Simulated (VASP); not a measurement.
A run of VASP 6.6.1 is set up as follows.

Contents of INCAR:

```
SYSTEM = C
ALGO = Normal
EDIFF = 1E-6
ENCUT = 520
GGA = PS
ISIF = 2
ISMEAR = -1
LASPH = .True.
LCHARG = .False.
LREAL = .False.
LWAVE = .False.
NBANDS = 11
NELM = 100
PREC = Accurate
SIGMA = 0.03
```

File KPOINTS:

```
k-points
0
Gamma
  17 17 17
  0 0 0
```

The input POSCAR:

```
C
1.0
    1.2525868734      0.7231813685      3.3470108394
   -1.2525868734      0.7231813685      3.3470108394
    0.0000000000     -1.4463627371      3.3470108394
C
2
Direct
    0.1640000000      0.1640000000      0.1640000000
    0.8360000000      0.8360000000      0.8360000000
```

Potentials or basis: VASP PAW PBE potentials, release 64 (C).

Command:

```bash
$ cat potpaw_PBE.64/C/POTCAR > POTCAR
$ mpirun -np 1 vasp_std > vasp.out
```

**Question.** Predict the pressure.

**Answer.** -13.6 GPa.

**Question.** Estimate the largest force.

**Answer.** 0.868 eV/Å.

Stress tensor (GPa, compression positive):
```
-20.90   0.00   0.00
  0.00 -20.90   0.00
  0.00   0.00   0.89
```

Caveat: the cell differs from its parent crystal (equal xx and yy strain of +2 %); the stress differs along the axes, from -21 to 1 GPa; this functional lacks dispersion, which binds layers or chains, so the pressure and a relaxed spacing across them are unreliable; the PAW data sets were made with another functional, which shifts forces and pressure a little.

The PBEsol single point behind this (2 atoms in its input) took 65 s on one MPI rank of AMD EPYC 9R45 (Zen 5). The host was shared with other jobs, which can slow a run.
